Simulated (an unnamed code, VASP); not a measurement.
## Two plane-wave programs on PtSe2

```
Pt Se
1.0
     3.45845    0.00000    0.00000
    -1.72922    3.72364    0.00000
     0.00000    0.00000    4.62967
Pt Se
1 2
Cartesian
  0.0000 0.0000 0.0000
  0.0000 2.4824 1.2600
  1.7292 1.2412 3.3697
```

Change from the starting cell: normal strain along x -0.0750, normal strain along y +0.1500.

Alike in both runs: task single point; functional PBEsol; dispersion D3(BJ); k mesh 12 × 12 × 8; occupations gaussian, width 0.15 eV; no spin polarisation.

```csv
,VASP,unnamed code
version,VASP 6.6.1,unnamed code
potentials or method,"VASP PAW PBE potentials, release 64 (Pt, Se)","scalar-relativistic, plane waves, PAW"
plane-wave cutoff (eV),520,420
valence electrons in the cell,22,50
```

The unnamed code gave:

```
gap on the k mesh at the Fermi level (eV)                     : none
pressure (GPa)                                                : -5.2
traceless stress, the component that is largest in VASP (GPa) : -13.05
rms of the force components (eV/Å)                            : 0.159
```

Estimate VASP's values.

gap on the k mesh at the Fermi level (eV): none; pressure (GPa): -5.1; traceless stress, the component that is largest in VASP (GPa): -13.07; rms of the force components (eV/Å): 0.157.

VASP's potentials were made for PBE, not for PBEsol, and the unnamed code warns of the same on its side. Atom by atom the forces differ by 0.007 eV/Å (rms over components). A gap of «none» marks a metal or a gap that the smearing closes. VASP's potentials hold 22 valence electrons a cell and the unnamed code's 50, so a difference there can come from the potentials and not from the codes.

Spin-orbit coupling is off throughout.

Cost of the runs:

- unnamed code: 35 s of wall time on 1 thread of an Arm Neoverse V1, started by `dft run input.yaml --threads 1 --pin off --max-ram 2048MiB --backend cpu --events-out ev --progress --plain --runs-dir out`.

Each run was timed once on a host shared with other jobs, which can slow it. A time includes anything else that the run computed. The unnamed code was a development build. These times show the scale of the cost.
